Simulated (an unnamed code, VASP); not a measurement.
FePt in VASP and in the unnamed code

```
Pt Fe
1.0
     2.72350    0.00000    0.00000
     0.00000    2.72350    0.00000
     0.00000    0.00000    3.72000
Pt Fe
1 1
Direct
  0.50000 0.50000 0.50000
  0.00000 0.00000 0.00000
```

Alike in both runs: task relaxation of cell and atoms; functional PBE; k mesh 10 × 10 × 7; occupations fermi-dirac, width 0.05 eV; collinear spin.

```csv
,VASP,unnamed code
version,VASP 6.6.1,unnamed code
potentials or method,"VASP PAW PBE potentials, release 64 (Pt, Fe)",unnamed-code PAW
plane-wave cutoff (eV),600,420
valence electrons in the cell,18,34
```

|  | VASP | unnamed code | unnamed code less VASP |
| --- | --- | --- | --- |
| gap on the k mesh at the Fermi level, each at its own relaxed structure (eV) | none | none | - |
| net moment per atom (μB) | 1.65 | 1.65 | +0.006 |
| size of the moment on the site where the two differ most (μB) | 0.34 | 0.39 | +0.057 |
| relaxed volume (Å³/atom) | 14.00 | 14.02 | +0.028 |
| relaxed length of the cell vector where the two differ most in proportion (Å) | 2.733 | 2.736 | +0.0022 |

Site moments also hang on the region over which each program counts them. A gap of «none» marks a metal or a gap that the smearing closes. VASP's potentials hold 18 valence electrons a cell and the unnamed code's 34, so a difference there can come from the potentials and not from the codes.

Neither program's run includes spin-orbit coupling. Noted on the unnamed code's run: the plane-wave basis is chosen anew once the cell has moved, so the energies of steps on either side of that aren't comparable.

How long it took:

- unnamed code: 26 s of wall time on 2 threads of an Intel Xeon Platinum 8259CL (Skylake/Cascade Lake), started by `dft run input.yaml --threads 2 --pin off --max-ram 5632MiB --backend cpu --events-out ev --progress --plain --runs-dir out`.

Each run was timed once on a shared host, so it is rough. The unnamed code's time covers its whole relaxation, of 5 steps. The unnamed code was a development build. These times show the scale of the cost.
